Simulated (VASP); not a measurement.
# WS2 in VASP: notebook, part 2 of 2

VASP 6.6.1. Earlier steps stand in the parts before.

**3. Single point, LDA**

This run uses another cell than the first one.

INCAR reads:

```
PREC     = Accurate       # precision mode
ENCUT    = 520            # plane-wave cutoff, eV
EDIFF    = 1E-6           # SCF threshold, eV
ISMEAR   = 0              # smearing method
SIGMA    = 0.05           # smearing width, eV
LREAL    = False          # projectors in reciprocal space
LASPH    = True           # aspherical terms in the spheres
NELM     = 100            # most SCF steps
ALGO     = Normal         # electronic algorithm
ISIF     = 2              # what is computed and relaxed
LWAVE    = False          # write WAVECAR
LCHARG   = False          # write CHGCAR
NBANDS   = 35             # bands
```

KPOINTS reads:

```
Automatic mesh
0
Gamma
  12 12 2
```

POSCAR reads:

```
WS2
1.0
    3.0482563621      0.0000000000      0.0000000000
   -1.5241281810      2.6398674468      0.0000000000
    0.0000000000      0.0000000000     22.7590098241
W S
2 4
Direct
    0.3333333333      0.6666666667      0.6302757360
    0.6666666667      0.3333333333      0.3697242640
    0.3333333333      0.6666666667      0.3028928957
    0.6666666667      0.3333333333      0.5633280735
    0.3333333333      0.6666666667      0.4366719265
    0.6666666667      0.3333333333      0.6971071043
```

Potentials or basis: VASP PAW LDA potentials, release 64 (W_sv, S).

The run is started by

```console
$ cat potpaw_LDA.64/W_sv/POTCAR potpaw_LDA.64/S/POTCAR > POTCAR
$ mpirun -np 1 vasp_std > vasp.out
```

OUTCAR:

```text
PREC = Accurate
   ENCUT = 520
   EDIFF = 1E-6
   ISMEAR = 0
   LREAL = False
   LASPH = True
   NELM = 100
   ISIF = 2

 ion  position               nearest neighbor table
   1  0.333  0.667  0.630-   6 2.33   6 2.33   6 2.33   4 2.33   4 2.33   4 2.33
   2  0.667  0.333  0.370-   3 2.33   3 2.33   3 2.33   5 2.33   5 2.33   5 2.33
   3  0.333  0.667  0.303-   2 2.33   2 2.33   2 2.33
   4  0.667  0.333  0.563-   1 2.33   1 2.33   1 2.33
   5  0.333  0.667  0.437-   2 2.33   2 2.33   2 2.33
   6  0.667  0.333  0.697-   1 2.33   1 2.33   1 2.33

  LATTYP: Found a hexagonal cell.
 ALAT       =     3.0482563621
 C/A-ratio  =     7.4662387675

  Lattice vectors:

 A1 = (   3.0482563621,   0.0000000000,   0.0000000000)
 A2 = (  -1.5241281810,   2.6398674468,   0.0000000000)
 A3 = (   0.0000000000,   0.0000000000,  22.7590098241)

Analysis of symmetry for initial positions (statically):
=====================================================================
 Subroutine PRICEL returns:
 Original cell was already a primitive cell.

 Routine SETGRP: Setting up the symmetry group for a
 hexagonal supercell.

 Subroutine GETGRP returns: Found 12 space group operations
 (whereof 12 operations were pure point group operations)
 out of a pool of 24 trial point group operations.

The static configuration has the point symmetry D_3d.

Analysis of symmetry for dynamics (positions and initial velocities):
=====================================================================
 Subroutine PRICEL returns:
 Original cell was already a primitive cell.

 Routine SETGRP: Setting up the symmetry group for a
 hexagonal supercell.

 Subroutine GETGRP returns: Found 12 space group operations
 (whereof 12 operations were pure point group operations)
 out of a pool of 24 trial point group operations.

The dynamic configuration has the point symmetry D_3d.

 Subroutine INISYM returns: Found 12 space group operations
 (whereof 12 operations are pure point group operations),
 and found     1 'primitive' translations

----------------------------------------------------------------------------------------

                                     Primitive cell

  volume of cell :     183.1416

  direct lattice vectors                    reciprocal lattice vectors
     3.048256362  0.000000000  0.000000000     0.328056397  0.189403449  0.000000000
    -1.524128181  2.639867447  0.000000000     0.000000000  0.378806899  0.000000000
     0.000000000  0.000000000 22.759009824     0.000000000  0.000000000  0.043938643

  length of vectors
     3.048256362  3.048256362 22.759009824     0.378806899  0.378806899  0.043938643

  position of ions in fractional coordinates (direct lattice)
     0.333333333  0.666666667  0.630275736
     0.666666667  0.333333333  0.369724264
     0.333333333  0.666666667  0.302892896
     0.666666667  0.333333333  0.563328074
     0.333333333  0.666666667  0.436671926
     0.666666667  0.333333333  0.697107104

  ion indices of the primitive-cell ions
   primitive index   ion index
                 1           1
                 2           2
                 3           3
                 4           4
[... 30 lines left out ...]
            Coordinates               Weight
  0.000000  0.000000  0.000000      1.000000
  0.083333 -0.000000  0.000000      6.000000
  0.166667 -0.000000  0.000000      6.000000
  0.250000  0.000000  0.000000      6.000000
  0.333333 -0.000000  0.000000      6.000000
  0.416667  0.000000  0.000000      6.000000
[... 16 lines left out ...]
  0.250000  0.000000  0.500000      6.000000
  0.333333 -0.000000  0.500000      6.000000
 [... further k-points ...]
   k-points           NKPTS =     38   k-points in BZ     NKDIM =     38   number of bands    NBANDS=     35
   number of dos      NEDOS =    301   number of ions     NIONS =      6
   total plane-waves  NPLWV = 103680
   dimension x,y,z NGX =    24 NGY =   24 NGZ =  180
   dimension x,y,z NGXF=    48 NGYF=   48 NGZF=  360
   ions per type =               2   4
   NGX,Y,Z   is equivalent  to a cutoff of  13.09, 13.09, 13.15 a.u.
   NGXF,Y,Z  is equivalent  to a cutoff of  26.18, 26.18, 26.30 a.u.
 SYSTEM =  unknown system
   PREC   = accura    normal or accurate (medium, high low for compatibility)
   ISTART =      0    job   : 0-new  1-cont  2-samecut
   ICHARG =      2    charge: 1-file 2-atom 10-const
   ISPIN  =      1    spin polarized calculation?
   LNONCOLLINEAR =      F non collinear calculations
   LSORBIT =      F    spin-orbit coupling
   LASPH  =      T    aspherical Exc in radial PAW
   ENCUT  =  520.0 eV  38.22 Ry    6.18 a.u.   5.67  5.67 42.32*2*pi/ulx,y,z
   NELM   =    100;   NELMIN=  2; NELMDL= -5     # of ELM steps
   EDIFF  = 0.1E-05   stopping-criterion for ELM
   LREAL  =      F    real-space projection
   EDIFFG = 0.1E-04   stopping-criterion for IOM
   NSW    =      0    number of steps for IOM
   IBRION =     -1    ionic relax: 0-MD 1-quasi-New 2-CG
   NFREE  =      0    steps in history (QN), initial steepest desc. (CG)
   ISIF   =      2    stress and relaxation
   ISYM   =      2    0-nonsym 1-usesym 2-fastsym
   POTIM  = 0.5000    time-step for ionic-motion
   TEBEG  =    0.0;   TEEND  =   0.0 temperature during run
   PSTRESS=    0.0 pullay stress
   NELECT =      52.0000    total number of electrons
   NUPDOWN=      -1.0000    fix difference up-down
   EMIN   =  10.00;   EMAX   =-10.00  energy-range for DOS
   EFERMI =   0.00;   METHOD = LEGACY
   ISMEAR =     0;   SIGMA  =   0.05  broadening in eV -4-tet -1-fermi 0-gaus
   EFERMI_NEDOS =   21; number of points for ismear=-14 and -15
   IALGO  =     38    algorithm
   IMIX   =      4    mixing-type and parameters
     AMIX     =   0.40;   BMIX     =  1.00
     AMIX_MAG =   1.60;   BMIX_MAG =  1.00
  volume/ion in A,a.u.               =      30.52       205.98
  Fermi-wavevector in a.u.,A,eV,Ry     =   1.076003  2.033351 15.752597  1.157783
  Thomas-Fermi vector in A             =   2.211876
   LORBIT       =      0    0 simple, 1 ext, 2 COOP (PROOUT), +10 PAW based schemes
   GGA     = CA    functional components
   LHFCALC =     F    Hartree Fock is set to
   AEXX    =    0.0000 exact exchange contribution
   IVDW    =     0    specifies the selected vdW correction
   LEPSILON=     F    determine dielectric tensor
   LRPA    =     F    only Hartree local field effects (RPA)
 non-spin polarized calculation
 Gauss-broadening in eV      SIGMA  =   0.05
  energy-cutoff  :      520.00
  volume of cell :      183.14
 maximum number of plane-waves:      4966
 NGX is ok and might be reduce to    24

 number of electron      51.9999999 magnetization

 Free energy of the ion-electron system (eV)
  ---------------------------------------------------
  ext. energy  EPLUGINS =         0.00000000
  ---------------------------------------------------
  free energy    TOTEN  =       -52.04037335 eV

  energy without entropy =      -52.04037335  energy(sigma->0) =      -52.04037335

 E-fermi :   2.1240     XC(G=0):  -6.6284

 val. band max:        1.8797336473   @ k =   0.0000   0.0000   0.5000
 cond. band min:       3.2128034998   @ k =   0.1667   0.1667   0.0000
 fundamental gap:      1.3330698524
 Fermi energy:         2.1240429413

 k-point     1 :       0.0000    0.0000    0.0000
  band No.  band energies     occupation
      1     -71.9137      2.00000
      2     -71.9136      2.00000
      3     -36.5924      2.00000
      4     -36.5923      2.00000
      5     -36.2719      2.00000
      6     -36.2719      2.00000
[... 901 lines left out ...]
     34       6.6223      0.00000
     35       8.1701      0.00000

 [... further k-points ...]

------------------------ aborting loop because EDIFF is reached ----------------------------------------

  FORCE on cell =-STRESS in cart. coord.  units (eV):
  Direction    XX          YY          ZZ          XY          YZ          ZX
  --------------------------------------------------------------------------------------
  -------------------------------------------------------------------------------------
  Total        9.5711589      9.5711589     10.2425337      0.0000000     -0.0000000      0.0000000
  in kB       83.7313581     83.7313581     89.6047453      0.0000000     -0.0000000      0.0000000
  external PRESSURE =      85.6891538 kB  Pullay stress =       0.0000000 kB

 VOLUME and BASIS-vectors are now :
 -----------------------------------------------------------------------------
  energy-cutoff  :      520.00
  volume of cell :      183.14
      direct lattice vectors                 reciprocal lattice vectors
     3.048256362  0.000000000  0.000000000     0.328056397  0.189403449  0.000000000
    -1.524128181  2.639867447  0.000000000     0.000000000  0.378806899  0.000000000
     0.000000000  0.000000000 22.759009824     0.000000000  0.000000000  0.043938643

 POSITION                                       TOTAL-FORCE (eV/Angst)
 -----------------------------------------------------------------------------------
     -0.00000      1.75991     14.34445         0.000000     -0.000000      0.004676
      1.52413      0.87996      8.41456        -0.000000      0.000000     -0.004676
     -0.00000      1.75991      6.89354         0.000000      0.000000     -1.659309
      1.52413      0.87996     12.82079        -0.000000      0.000000     -1.600831
     -0.00000      1.75991      9.93822         0.000000     -0.000000      1.600831
      1.52413      0.87996     15.86547        -0.000000      0.000000      1.659309
 -----------------------------------------------------------------------------------
    total drift:                                0.000000      0.000000     -0.000000

  FREE ENERGIE OF THE ION-ELECTRON SYSTEM (eV)
  ---------------------------------------------------
  free  energy   TOTEN  =       -52.0403733495 eV

  energy  without entropy=      -52.0403733495  energy(sigma->0) =      -52.04037335
```

Wall time 4.8 min (1 thread of Intel Xeon 8481C, shared host); peak memory 0.36 GiB.

What came out:

```
Free energy            : -52.0404 eV
Largest force          : 1.659 eV/Å
Band gap on the k mesh : 1.33 eV (least direct gap 2.14 eV)
```

Forces on the atoms (eV/Å):
```
W    0.000  0.000  0.005
W    0.000  0.000 -0.005
S    0.000  0.000 -1.659
S    0.000  0.000 -1.601
S    0.000  0.000  1.601
S    0.000  0.000  1.659
```

Levels at points of the mesh, in eV from the valence-band top:
| k point | band 24 | band 25 | band 26 | band 27 | band 28 | band 29 |
| --- | --- | --- | --- | --- | --- | --- |
| (0.00, 0.00, 0.00) | -2.16 | -1.00 | 0.00 | 2.74 | 2.74 | 2.75 |
| (0.50, 0.00, 0.00) | -1.57 | -1.55 | -1.48 | 2.85 | 2.88 | 3.12 |
| (0.00, 0.00, 0.50) | -2.16 | -1.00 | 0.00 | 2.74 | 2.74 | 2.75 |
| (0.50, 0.00, 0.50) | -1.57 | -1.55 | -1.48 | 2.85 | 2.88 | 3.12 |

Caveat: there is no dipole correction, which matters where the two faces differ; spin-orbit coupling is left out, which moves the levels of the heavy elements.

**4. Single point, LDA**

This run uses another cell than the first one.

INCAR reads:

```
PREC     = Accurate       # precision mode
ENCUT    = 520            # plane-wave cutoff, eV
EDIFF    = 1E-7           # SCF threshold, eV
ISMEAR   = 0              # smearing method
SIGMA    = 0.05           # smearing width, eV
LREAL    = F              # projectors in reciprocal space
LASPH    = T              # aspherical terms in the spheres
NELM     = 60             # most SCF steps
ALGO     = Normal         # electronic algorithm
ISIF     = 2              # what is computed and relaxed
LWAVE    = F              # write WAVECAR
LCHARG   = T              # write CHGCAR
LELF     = T              # ELF
LVHAR    = T            
NBANDS   = 35             # bands
```

KPOINTS is that of step 3.

Edit POSCAR of step 3 so:

```diff
@@ -2,5 +2,5 @@
 1.0
-    3.0482563621      0.0000000000      0.0000000000
-   -1.5241281810      2.6398674468      0.0000000000
-    0.0000000000      0.0000000000     22.7590098241
+    3.2045772011      0.0000000000      0.0000000000
+   -1.6022886006      2.7752452646      0.0000000000
+    0.0000000000      0.0000000000     23.9261385331
 W S
```

The run is started by

```console
$ cat potpaw_LDA.64/W_sv/POTCAR potpaw_LDA.64/S/POTCAR > POTCAR
$ mpirun -np 1 vasp_std > vasp.out
```

It took 5.7 min on 1 thread of Intel Xeon 8481C, shared host; peak memory 0.4 GiB.

Results (log left out):

| Property | Result |
| --- | --- |
| Free energy | -52.1369 eV |
| Largest force | 1.222 eV/Å |
| Band gap on the k mesh | 1.34 eV (least direct gap 1.77 eV) |

Forces on the atoms (eV/Å):
```
W    0.000  0.000 -0.005
W    0.000  0.000  0.005
S    0.000  0.000  1.222
S    0.000  0.000  1.179
S    0.000  0.000 -1.179
S    0.000  0.000 -1.222
```

Levels at points of the mesh, in eV from the valence-band top:
```tsv
k point	band 24	band 25	band 26	band 27	band 28	band 29
(0.00, 0.00, 0.00)	-1.82	-0.64	0.00	2.44	2.44	2.46
(0.50, 0.00, 0.00)	-1.46	-1.28	-1.19	2.40	2.42	2.74
(0.00, 0.00, 0.50)	-1.82	-0.64	0.00	2.44	2.44	2.46
(0.50, 0.00, 0.50)	-1.46	-1.28	-1.19	2.40	2.42	2.74
```

Caveat: there is no dipole correction, which matters where the two faces differ; spin-orbit coupling is left out, which moves the levels of the heavy elements.

**5. Overview**

| cell | gap on the mesh (eV) | largest force (eV/Å) |
| --- | --- | --- |
| a = 2.970, b = 2.970, c = 22.175 Å, angles 90.0, 90.0, 120.0°, 6 atoms | 1.30 | 3.69 |
| a = 3.048, b = 3.048, c = 22.759 Å, angles 90.0, 90.0, 120.0°, 6 atoms | 1.33 | 1.66 |
| a = 3.205, b = 3.205, c = 23.926 Å, angles 90.0, 90.0, 120.0°, 6 atoms | 1.34 | 1.22 |

Alike in all rows: task single point; level LDA; potentials or basis VASP PAW LDA potentials, release 64 (W_sv, S); no spin polarisation; k mesh 12 × 12 × 2; cutoff (eV) 520; smearing gaussian 0.05 eV.

Caveats: there is no dipole correction, which matters where the two faces differ; spin-orbit coupling is left out, which moves the levels of the heavy elements.

Absolute energies hang on the potentials; compare differences alone.
